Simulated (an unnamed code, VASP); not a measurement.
# One calculation of LiH, two programs

```xyz
12
Lattice="1.9896 -1.9896 0.0000 1.9896 0.0000 -1.9896 9.1130 9.1130 9.1130" Properties=species:S:1:pos:R:3 pbc="T T T"
Li    4.9739    0.9948    2.9844
Li    2.9844    0.9948    0.9948
Li    6.9635    2.9844    2.9844
Li   10.9426    4.9739    4.9739
Li    6.9635    4.9739    4.9739
Li    2.9844   -0.9948   -0.9948
H     4.9739    0.9948    0.9948
H     0.9948    0.9948    0.9948
H     4.9739    2.9844    2.9844
H     8.9531    4.9739    4.9739
H     8.9531    2.9844    2.9844
H     8.9531    6.9635    6.9635
```

Alike in both runs: task single point; functional PBEsol; k mesh 9 × 9 × 2; occupations gaussian, width 0.05 eV; no spin polarisation.

|  | VASP | unnamed code |
| --- | --- | --- |
| version | VASP 6.6.1 | unnamed code |
| potentials or method | VASP PAW PBE potentials, release 64 (Li_sv, H) | scalar-relativistic, plane waves, PAW |
| plane-wave cutoff (eV) | 520 | 420 |
| valence electrons in the cell | 24 | 24 |

|  | VASP | unnamed code | unnamed code less VASP |
| --- | --- | --- | --- |
| gap on the k mesh at the Fermi level (eV) | none | none | - |
| rms of the force components (eV/Å) | 0.207 | 0.207 | -0.0004 |

VASP's potentials were made for PBE, not for PBEsol. Atom by atom the forces differ by 0.001 eV/Å (rms over components). A gap of «none» marks a metal or a gap that the smearing closes.

Noted on VASP's run: the cutoff is under 1.25 times that of the potentials, so the pressure is a little rough.

Time and hardware:

|  | VASP | unnamed code |
| --- | --- | --- |
| wall time | not given | 2.1 s |
| run on | 1 core | 2 threads |
| processor | Intel Xeon Platinum 8488C (Sapphire Rapids) | Intel Xeon at 2.6 GHz (Ice Lake) |
| launch command | `mpirun -np 1 vasp_std > vasp.out` | `dft run input.yaml --threads 2 --pin off --max-ram 5120MiB --backend cpu --events-out ev --progress --plain --runs-dir out` |

Each time is that of a single run on a host shared with other jobs, which can slow it. A run may also have computed things that aren't shown. The unnamed code was a development build.
